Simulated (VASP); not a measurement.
Input of a VASP 6.6.1 run:

Contents of POSCAR:

```
Co
1.0
    2.4726832989      0.0000000000      0.0000000000
   -1.2363416495      2.1414065524      0.0000000000
    0.0000000000      0.0000000000      4.0144467266
Co
2
Direct
    0.3333333333      0.6666666667      0.7500000000
    0.6666666667      0.3333333333      0.2500000000
```

Contents of INCAR.step1:

```
  PREC = Accurate
  ENCUT = 520
  ISMEAR = 0
  SIGMA = 0.05
  LREAL = False
  LASPH = True
  NELM = 60
  NBANDS = 16
  GGA = PE
  ALGO = Normal
  EDIFF = 1E-4
  LWAVE = True
  LCHARG = False
```

File INCAR.step2:

```
  PREC = Accurate
  ENCUT = 520
  EDIFF = 1E-7
  ISMEAR = 0
  SIGMA = 0.05
  LREAL = False
  LASPH = True
  NELM = 60
  ALGO = Normal
  ISIF = 2
  LWAVE = False
  LCHARG = True
  METAGGA = R2SCAN
  LMIXTAU = True
  LELF = True
  LVHAR = True
  NBANDS = 16
  ISTART = 1
```

Contents of KPOINTS:

```
Automatic mesh
0
Gamma
  20 20 10
```

Potentials or basis: VASP PAW PBE potentials, release 64 (Co).

Run with:

```sh
$ cat potpaw_PBE.64/Co/POTCAR > POTCAR
$ cp INCAR.step1 INCAR
$ mpirun -np 1 vasp_std > vasp.out
$ cp INCAR.step2 INCAR
$ mpirun -np 1 vasp_std > vasp.out
```

Q: What does it give for the pressure?

A: -15.8 GPa.

Q: What does it give for the band gap on the k mesh?

A: Zero (bands 9 and 10 overlap by 1.52 eV).

Stress tensor (GPa, compression positive):
```
-15.13   0.00   0.00
  0.00 -15.13   0.00
  0.00   0.00 -17.26
```

Caveat: the cell stands under tension; the PAW data sets were made with another functional, which shifts forces and pressure a little; the run has no spin polarisation. Spin polarisation is off, so any magnetic state and its effect on volume and gap are missing.

The r2SCAN single point behind this (2 atoms in its input) took 3 min of wall time on one MPI rank of AMD EPYC 9R45 (Zen 5). The host was shared with other jobs.
